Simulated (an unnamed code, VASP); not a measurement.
# SnS2: VASP beside the unnamed code

```
S Sn
1.0
     3.51800    0.00000    0.00000
    -1.75900    3.04668    0.00000
     0.00000    0.00000   31.91554
S Sn
2 1
Direct
  0.00000 0.00000 0.45231
  0.66667 0.33333 0.54772
  0.33333 0.66667 0.50001
```

Alike in both runs: task single point; functional PBE; dispersion D3(BJ); k mesh 9 × 9 × 1; occupations gaussian, width 0.02 eV; no spin polarisation.

|  | VASP | unnamed code |
| --- | --- | --- |
| version | VASP 6.6.1 | unnamed code |
| potentials or method | VASP PAW PBE potentials, release 64 (S, Sn_d), cutoff 400 eV | scalar-relativistic, plane waves, PAW |
| valence electrons in the cell | 26 | 26 |

```tsv
	VASP	unnamed code	unnamed code less VASP
gap on the k mesh at the Fermi level (eV)	1.54	1.54	0.000
least direct gap on the mesh (eV)	1.93	1.93	-0.001
rms of the force components (eV/Å)	0.064	0.068	+0.0039
```

The unnamed code's warnings: structure snapped to symmetry.

Run times:

|  | VASP | unnamed code |
| --- | --- | --- |
| wall time | not given | 4.4 s |
| run on | 1 core | 1 thread |
| processor | AMD EPYC 9R45 (Zen 5) | Intel Xeon Platinum 8488C (Sapphire Rapids) |
| launch command | `mpirun -np 1 vasp_std > vasp.out` | `dft run input.yaml --threads 1 --pin off --max-ram 3072MiB --backend cpu --events-out ev --progress --plain --runs-dir out` |

Each run was timed once on a shared host, so it is rough. A run may also have computed things that aren't shown. The unnamed code was a development build.
